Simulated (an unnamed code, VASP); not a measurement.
# Two plane-wave programs on BN

Contents of INCAR:

```
ALGO = Normal
EDIFF = 1E-7
EDIFFG = -0.005
ENCUT = 600
GGA = PE
IBRION = 2
ISIF = 3
ISMEAR = -1
LASPH = T
LCHARG = F
LREAL = F
LWAVE = F
NELM = 80
NSW = 60
PREC = Accurate
SIGMA = 0.05
```

The input KPOINTS:

```
k-points
0
Gamma
  15 15 15
```

Contents of POSCAR:

```
BN
1.0
    0.0000000000      2.1544346900      2.1544346900
    2.1544346900      0.0000000000      2.1544346900
    2.1544346900      2.1544346900      0.0000000000
B N
1 1
Direct
    0.0000000000      0.0000000000      0.0000000000
    0.2500000000      0.2500000000      0.2500000000
```

Input for the unnamed code:

```yaml
crystal:
  lattice:
    - [0.0, 2.15443469, 2.15443469]
    - [2.15443469, 0.0, 2.15443469]
    - [2.15443469, 2.15443469, 0.0]
  atoms:
    - { symbol: B, position: [0.0, 0.0, 0.0] }
    - { symbol: "N", position: [0.25, 0.25, 0.25] }
kpoints:
  mp_grid: { grid: [15, 15, 15] }
scf:
  occupations: { method: fermi_dirac, width: 0.05 }
hamiltonian:
  xc: pbe
  pseudopotentials: { kind: paw }
output:
  forces: true
  stress: true
relax:
  f_tol: 0.005
  max_steps: 40
  cell: {}
```

Alike in both runs: task relaxation of cell and atoms; functional PBE; k mesh 15 × 15 × 15; occupations fermi-dirac, width 0.05 eV; no spin polarisation.

```csv
,VASP,unnamed code
version,VASP 6.6.1,unnamed code
potentials or method,"VASP PAW PBE potentials, release 64 (B, N)","PAW with the unnamed code's default frozen-core files, scalar-relativistic"
plane-wave cutoff (eV),600,420
valence electrons in the cell,8,8
```

```tsv
	VASP	unnamed code	unnamed code less VASP
relaxed volume (Å³/atom)	5.96	5.95	-0.006
relaxed cell length with the largest relative difference (Å)	2.564	2.563	-0.0008
```

Noted on VASP's run: the volume moved by over 15 %.

Cost of the runs:

|  | unnamed code | VASP |
| --- | --- | --- |
| wall time | 11 s | not given |
| run on | 1 thread | 1 core |
| processor | Intel Xeon 6975P-C (Granite Rapids) | Intel Xeon Platinum 8559C (Emerald Rapids) |
| launch command | `dft run input.yaml --threads 1 --pin off --max-ram 2048MiB --backend cpu --events-out ev --progress --plain --runs-dir out` | `mpirun -np 1 vasp_std > vasp.out` |

Each time is that of a single run on a shared host, so it is rough. The unnamed code's time covers its whole relaxation, of 8 steps. The unnamed code was a development build.
